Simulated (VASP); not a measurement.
Wanted: the native input for a VASP 6.6.1 run.

- Task: single point
- Functional: PBE
- Potentials or basis: VASP PAW PBE potentials, release 64 (C, Se)
- Cutoff: 520 eV
- k mesh: 2 × 2 × 1
- Occupations: fermi-dirac, width 0.05 eV
- Spin: no spin polarisation
- Dipole correction: no
- Further INCAR settings: LREAL = Auto; ALGO = Normal; EDIFF = 1e-06; NBANDS = 54

The structure of C18Se lies in POSCAR:

```
C18Se
1.0
    7.3980000000      0.0000000000      0.0000000000
   -3.6990000000      6.4068560000      0.0000000000
    0.0000000000      0.0000000000     13.0000000000
C Se
18 1
Direct
   -0.0030314872     -0.0037450506      0.0696667692
    0.2180376700      0.1067557941      0.0723960769
   -0.0039663557      0.3269169777      0.0779904615
    0.2179628089      0.4398591134      0.0734857692
   -0.0039939572      0.6646757786      0.0768114615
    0.2180366659      0.7737437832      0.0731606923
    0.3282580089     -0.0059935794      0.0726306154
    0.5497951552      0.1022415675      0.0766866923
    0.3282224443      0.3298020121      0.0724400000
    0.5497818748      0.4431430955      0.0756133846
    0.3292386016      0.6623460868      0.0730089231
    0.5499070411      0.7727732604      0.0694919231
    0.6610302789     -0.0048610426      0.0714652308
    0.8859859230      0.1080707917      0.0720250000
    0.6583565873      0.3271200414      0.0932584615
    0.8863517730      0.4411163603      0.0913202308
    0.6610221130      0.6613743153      0.0701417692
    0.8860014838      0.7734879635      0.0707004615
    0.7265351889      0.3647064957      0.2518409231
```

The input as run:

INCAR

```
PREC = Accurate ; ENCUT = 520
EDIFF = 1E-6 ; ISMEAR = -1
SIGMA = 0.05 ; LREAL = Auto
LASPH = T ; NELM = 80
ALGO = Normal ; ISIF = 2
LWAVE = F ; LCHARG = T
GGA = PE ; LELF = T
LVHAR = T ; NBANDS = 54
```

KPOINTS

```
regular mesh
0
Gamma
  2 2 1
```

Potentials or basis: VASP PAW PBE potentials, release 64 (C, Se).

The run is started by

```bash
$ cat potpaw_PBE.64/C/POTCAR potpaw_PBE.64/Se/POTCAR > POTCAR
$ mpirun -np 1 vasp_std > vasp.out
```

It gave:

```json
{
  "Largest force": "0.368 eV/Å",
  "Band gap on the k mesh": "0.24 eV"
}
```

Caveat: the k points lie up to 0.49 Å⁻¹ apart; there is no dipole correction, which matters where the two faces differ.

Run time: 7.7 min on 1 thread of Intel(R) Xeon(R) Platinum 8375C CPU @ 2.90GHz (Ice Lake) (shared host), peak memory 0.62 GiB.
